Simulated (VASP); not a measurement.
Here is a VASP 6.6.1 calculation.

File INCAR:

```
SYSTEM = Tm3BF
PREC = Accurate
ENCUT = 600
EDIFF = 1E-7
ISMEAR = 0
SIGMA = 0.1
LREAL = .False.
LASPH = .True.
NELM = 200
ALGO = Normal
ISIF = 3
LWAVE = .False.
LCHARG = .False.
GGA = PE
IBRION = 2
NSW = 90
EDIFFG = -0.04
GGA_COMPAT = .False.
NELMIN = 4
LMAXMIX = 6
```

The input KPOINTS:

```
Automatic mesh
0
Gamma
  3 3 6
  0 0 0
```

POSCAR

```
Tm3BF
1.0
    6.0653457511      0.0000000000      0.0000000000
   -3.0326728756      5.2527435032      0.0000000000
    0.0000000000      0.0000000000      3.3806713898
Tm B F
3 1 1
Direct
    0.5000000000      0.0000000000      0.0000000000
    0.0000000000      0.5000000000      0.0000000000
    0.5000000000      0.5000000000      0.0000000000
    0.0000000000      0.0000000000      0.5000000000
    0.0000000000      0.0000000000      0.0000000000
```

Potentials or basis: VASP PAW PBE potentials, release 64 (Tm_3, B, F), 4f in core.

The run is started by

```bash
$ cat potpaw_PBE.64/Tm_3/POTCAR potpaw_PBE.64/B/POTCAR potpaw_PBE.64/F/POTCAR > POTCAR
$ mpirun -np 1 vasp_std > vasp.out
```

(1) Estimate the relaxed volume.

(2) Predict the relaxed cell.

(3) Predict the space group after relaxing (to 0.1 Å).

(4) What does it give for the band gap on the k mesh?

Answers

(1) 21.72 Å³/atom.

(2) a = 6.087 Å, b = 6.087 Å, c = 3.384 Å, α = 90.00°, β = 90.00°, γ = 120.00°.

(3) P6/mmm (No. 191).

(4) zero (an odd number of electrons rules out a gap without spin polarisation).

Caveat: the k points lie up to 0.40 Å⁻¹ apart in the final cell, too coarse for converged energies and pressures of a metal; spin-orbit coupling is left out, which moves the levels of the heavy elements; the 4f electrons are frozen in the core, so they carry no moment and show no levels; an odd number of electrons without spin polarisation forces a metal; a magnetic or distorted state may lie lower; the run has no spin polarisation.

The PBE cell relaxation behind this (5 atoms in its input) took 56 s on one MPI rank of Intel Xeon Platinum 8488C (Sapphire Rapids). The host was shared with other jobs.
